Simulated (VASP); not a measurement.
**SnC3: relaxation of cell and atoms with PBE**

The system is SnC3.

```
C Sn
1.0
     1.49827    0.86503    4.89333
    -1.49827    0.86503    4.89333
     0.00000   -1.73005    4.89333
C Sn
3 1
Direct
  0.00000 0.00000 0.00000
  0.50000 0.50000 0.50000
  0.37500 0.37500 0.37500
  0.87500 0.87500 0.87500
```

```json
{
  "Program": "VASP 6.6.1",
  "Task": "relaxation of cell and atoms",
  "Functional": "PBE",
  "Potentials or basis": "VASP PAW PBE potentials, release 64 (C, Sn_d)",
  "Cutoff": "600 eV",
  "k mesh": "10 × 10 × 10",
  "Occupations": "fermi-dirac, width 0.02 eV",
  "Spin": "no spin polarisation",
  "Dipole correction": "no",
  "Further INCAR settings": "ALGO = Normal; EDIFF = 1e-07; IBRION = 2; EDIFFG = -0.005; NSW = 80; ISIF = 3"
}
```

| Quantity | Value |
| --- | --- |
| Relaxed volume | 11.14 Å³/atom |
| Relaxed cell | a = 5.511 Å, b = 5.511 Å, c = 5.511 Å, α = 33.15°, β = 33.15°, γ = 33.15° |
| Space group after relaxing (to 0.1 Å) | R3m (No. 160) |
| Energy gained by relaxing | 1042.2 meV/atom |
| Ionic steps | 16 |
| Pressure after relaxing | 0.0 GPa |
| Largest force after relaxing | 0.003 eV/Å |
| Band gap on the k mesh | zero (bands 13 and 14 overlap by 0.05 eV) |

Forces on the atoms (eV/Å):
```
C    0.000  0.000  0.000
C    0.000  0.000 -0.002
C    0.000  0.000  0.003
Sn   0.000  0.000 -0.002
```

The path:
```tsv
step	energy change (eV)	largest force (eV/Å)	pressure (GPa)	volume (Å³)
1	0.0000	10.8107	69.45	38.05
2	-1.0696	3.1508	-19.73	65.57
3	-3.5894	3.8891	-11.94	48.54
4	-3.6296	3.8269	-9.54	47.67
5	-3.6434	3.7252	-6.23	46.67
6	-3.6429	6.7269	6.71	45.77
7	-4.1155	0.2846	-3.28	46.16
8	-4.1158	0.2594	-3.12	46.15
9	-4.1590	0.2875	-0.04	44.94
10	-4.1605	0.3620	0.78	44.65
11	-4.1676	0.2209	-0.65	44.63
12	-4.1679	0.2285	-0.40	44.63
13	-4.1677	0.2756	0.33	44.48
14	-4.1689	0.0398	-0.06	44.56
15	-4.1689	0.0123	0.03	44.54
16	-4.1689	0.0030	0.01	44.54
```

Final structure:
```
CELL_PARAMETERS angstrom
1.57197 0.90758 5.20330
-1.57197 0.90758 5.20330
0.00000 -1.81515 5.20330
ATOMIC_POSITIONS crystal
C 0.01470 0.01470 0.01470
C 0.47699 0.47699 0.47699
C 0.38316 0.38316 0.38316
Sn 0.87514 0.87514 0.87514
```

Levels at points of the mesh, in eV from the Fermi level:
| k point | band 9 | band 10 | band 11 | band 12 | band 13 | band 14 | band 15 | band 16 | band 17 |
| --- | --- | --- | --- | --- | --- | --- | --- | --- | --- |
| (0.00, 0.00, 0.00) | -3.70 | -3.70 | -2.54 | -0.10 | 0.04 | 0.04 | 1.86 | 3.36 | 3.36 |
| (0.50, 0.00, 0.00) | -7.54 | -6.97 | -5.26 | -5.14 | -2.15 | 1.18 | 3.22 | 4.52 | 5.70 |
| (0.50, 0.50, 0.00) | -9.18 | -5.69 | -5.45 | -2.54 | -1.30 | 0.38 | 1.07 | 3.05 | 4.54 |
| (0.50, 0.50, 0.50) | -5.41 | -3.56 | -3.56 | -0.46 | -0.46 | 0.09 | 2.60 | 3.81 | 3.81 |

Wall time 74 min on 1 thread of AMD EPYC 7R43 64-Core Processor (Zen 3), with other jobs on the host, peak memory 0.3 GiB.

Caveat: the volume moved by over 15 % at a fixed basis, so the end points are rough; semilocal functionals underestimate gaps, and a narrow one can read as zero; spin-orbit coupling is left out, which moves the levels of the heavy elements.
